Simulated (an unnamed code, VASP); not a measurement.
**One calculation of PbO2, two programs**

```
Pb O
1.0
     4.99496    0.00000    0.00000
     0.00000    4.99496    0.00000
     0.00000    0.00000    3.40900
Pb O
2 4
Direct
  0.50000 0.50000 0.50000
  0.00000 0.00000 0.00000
  0.69257 0.69257 0.00000
  0.80743 0.19257 0.50000
  0.19257 0.80743 0.50000
  0.30743 0.30743 0.00000
```

Alike in both runs: task relaxation of cell and atoms; functional PBEsol; k mesh 6 × 6 × 8; occupations fermi-dirac, width 0.05 eV; no spin polarisation.

|  | VASP | unnamed code |
| --- | --- | --- |
| version | VASP 6.6.1 | unnamed code |
| potentials or method | VASP PAW PBE potentials, release 64 (Pb_d, O) | unnamed-code PAW |
| plane-wave cutoff (eV) | 600 | 420 |
| valence electrons in the cell | 52 | 52 |

|  | VASP | unnamed code | unnamed code less VASP |
| --- | --- | --- | --- |
| gap on the k mesh at the Fermi level, each at its own relaxed structure (eV) | 0.06 | 0.07 | +0.011 |
| relaxed volume (Å³/atom) | 14.22 | 14.20 | -0.015 |
| relaxed length of the cell vector where the two differ most in proportion (Å) | 3.413 | 3.411 | -0.0024 |

VASP's potentials were made for PBE, not for PBEsol.

Spin-orbit coupling is off throughout. Noted on the unnamed code's run: the plane-wave basis is chosen anew once the cell has moved, so the energies of steps on either side of that aren't comparable.

How long it took:

- unnamed code: 53 s of wall time on 2 threads of an Intel Xeon at 2.5 GHz (Skylake/Cascade Lake), started by `dft run input.yaml --threads 2 --pin off --max-ram 5632MiB --backend cpu --events-out ev --progress --plain --runs-dir out`.

Each time is that of a single run on a shared host, so it is rough. The unnamed code's time covers its whole relaxation, of 6 steps. The unnamed code was a development build.
